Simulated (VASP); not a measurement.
Input of a VASP 6.6.1 run:

The input INCAR:

```
PREC     = Accurate       # precision mode
ENCUT    = 400            # plane-wave cutoff, eV
EDIFF    = 1E-6           # SCF threshold, eV
ISMEAR   = 1              # smearing method
SIGMA    = 0.1            # smearing width, eV
LREAL    = F              # projectors in reciprocal space
LASPH    = T              # aspherical terms in the spheres
NELM     = 120            # most SCF steps
ALGO     = Normal         # electronic algorithm
ISIF     = 2              # what is computed and relaxed
LWAVE    = F              # write WAVECAR
LCHARG   = F              # write CHGCAR
LDIPOL   = T            
IDIPOL   = 3            
DIPOL    = 0.5 0.5 0.657
GGA      = PE             # functional
NBANDS   = 18             # bands
GGA_COMPAT= F            
NELMDL   = -8
```

File KPOINTS:

```
regular mesh
0
Gamma
  15 15 1
```

File POSCAR:

```
Al
1.0
    1.4602435473      2.5292160153      0.0000000000
   -2.9204870946      0.0000000000      0.0000000000
    0.0000000000      0.0000000000     34.1381144917
Al
6
Direct
    0.6666666667      0.3333333333      0.4894100144
    0.3333333333      0.6666666667      0.5575186063
    0.0000000000      0.0000000000      0.6235679183
    0.6666666667      0.3333333333      0.6905945272
    0.3333333333      0.6666666667      0.7575470749
    0.0000000000      0.0000000000      0.8258867047
```

Potentials or basis: VASP PAW PBE potentials, release 64 (Al).

Launch:

```bash
$ cat potpaw_PBE.64/Al/POTCAR > POTCAR
$ mpirun -np 1 vasp_std > vasp.out
```

(1) What does it give for the largest force?

(2) Predict the band gap on the k mesh.

Results:

(1) 0.155 eV/Å.

(2) zero (bands 9 and 10 overlap by 3.27 eV).

Run time: the PBE single point behind this (6 atoms in its input) needed 3.7 min of wall time on one MPI rank of Intel Xeon 8481C. The host was shared with other jobs, which can slow a run.
